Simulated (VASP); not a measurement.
Here is a VASP 6.6.1 calculation.

The input INCAR:

```
SYSTEM = Pd
PREC = Accurate
ENCUT = 500
EDIFF = 1E-7
ISMEAR = 0
SIGMA = 0.1
LREAL = .FALSE.
LASPH = .TRUE.
NELM = 120
ALGO = Normal
ISIF = 3
LWAVE = .FALSE.
LCHARG = .FALSE.
GGA = PS
IBRION = 2
NSW = 90
EDIFFG = -0.04
GGA_COMPAT = .FALSE.
NELMIN = 4
```

File KPOINTS:

```
regular mesh
0
G
  6 6 4
  0 0 0
```

File POSCAR:

```
Pd
1.0
    2.1051807153     -3.5678909111      0.0000000000
    2.1051807153      3.5678909111      0.0000000000
    0.0000000000      0.0000000000      4.2159619292
Pd
4
Direct
    0.1525000000      0.8475000000      0.0785000000
    0.6525000000      0.3475000000      0.4215000000
    0.8475000000      0.1525000000      0.9215000000
    0.3475000000      0.6525000000      0.5785000000
```

Potentials or basis: VASP PAW PBE potentials, release 64 (Pd).

Launch:

```sh
$ cat potpaw_PBE.64/Pd/POTCAR > POTCAR
$ mpirun -np 1 vasp_std > vasp.out
```

(1) Estimate the band gap on the k mesh.

(2) Estimate the space group after relaxing (to 0.1 Å).

Answers

(1) zero (bands 20 and 21 overlap by 1.67 eV).

(2) Fmmm (No. 69).

Caveat: the k points lie up to 0.41 Å⁻¹ apart in the final cell, too coarse for converged energies and pressures of a metal; a cell axis changed by over 15 % at a fixed basis, so the end point is rough.

Cost: the PBEsol cell relaxation behind this (4 atoms in its input) needed 16 min of wall time on one MPI rank of Intel Xeon (Emerald Rapids). The host was shared with other jobs, which can slow a run.
